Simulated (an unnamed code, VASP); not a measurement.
One calculation of CdTe, two programs

```
Cd Te
1.0
     0.00000    3.20500    3.20500
     3.20500    0.00000    3.20500
     3.20500    3.20500    0.00000
Cd Te
1 1
Direct
  0.00000 0.00000 0.00000
  0.75000 0.75000 0.75000
```

Alike in both runs: task single point; functional PBEsol; k mesh 3 × 3 × 3; no spin polarisation.

|  | VASP | unnamed code |
| --- | --- | --- |
| version | VASP 6.6.1 | unnamed code |
| potentials or method | VASP PAW PBE potentials, release 64 (Cd, Te), cutoff 500 eV | plane waves, PAW |
| occupations | gaussian, width 0.01 eV | fixed |
| valence electrons in the cell | 18 | 36 |

```csv
,VASP,unnamed code,unnamed code less VASP
gap on the k mesh at the Fermi level (eV),0.72,0.72,-0.004
```

VASP's potentials were made for PBE, not for PBEsol. VASP's potentials hold 18 valence electrons a cell and the unnamed code's 36, so a difference there can come from the potentials and not from the codes.

The k mesh is coarse, so the values compare programs but aren't converged. Spin-orbit coupling is off throughout.
